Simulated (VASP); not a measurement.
NaSrI3, 5 atoms in the cell. The structure is cubic, space group Pm-3m (No. 221). Conventional cell: a = 6.398 Å, b = 6.398 Å, c = 6.398 Å, α = 90.00°, β = 90.00°, γ = 90.00°. Sr (site symmetry m-3m) has 6 I at 3.20 Å within 4.2 Å. Within 4.2 Å of I (site symmetry 4/mmm) lie 2 Sr at 3.20 Å. 

| Property | Result |
| --- | --- |
| Program | VASP 6.6.1 |
| Task | single point |
| Functional | HSE06 |
| Potentials or basis | VASP PAW PBE potentials, release 64 (Na_pv, Sr_sv, I) |
| Cutoff | 520 eV |
| k mesh | 2 × 2 × 2 |
| Occupations | gaussian, width 0.01 eV |
| Spin | no spin polarisation |
| Dipole correction | no |
| Grid for exact exchange (PRECFOCK) | Fast |
| Further INCAR settings | ALGO = Normal; EDIFF = 1e-06; NBANDS = 27 |
| Share of exact exchange | 0.25 |
| Screening parameter | 0.2079 1/Å |

Potentials or basis: VASP PAW PBE potentials, release 64 (Na_pv, Sr_sv, I).

Run with:

```console
$ cat potpaw_PBE.64/Na_pv/POTCAR potpaw_PBE.64/Sr_sv/POTCAR potpaw_PBE.64/I/POTCAR > POTCAR
$ cp INCAR.step1 INCAR
$ mpirun -np 1 vasp_std > vasp.out
$ cp INCAR.step2 INCAR
$ mpirun -np 1 vasp_std > vasp.out
```

Hardware: 1 thread of AMD EPYC 9R45 96-Core Processor (Zen 5), with other jobs on the host.

Problem. Estimate the wall time of this run.

Solution. Wall time 100 s on 1 thread of AMD EPYC 9R45 96-Core Processor (Zen 5), with other jobs on the host, peak memory 0.41 GiB. Counts: k points 4.
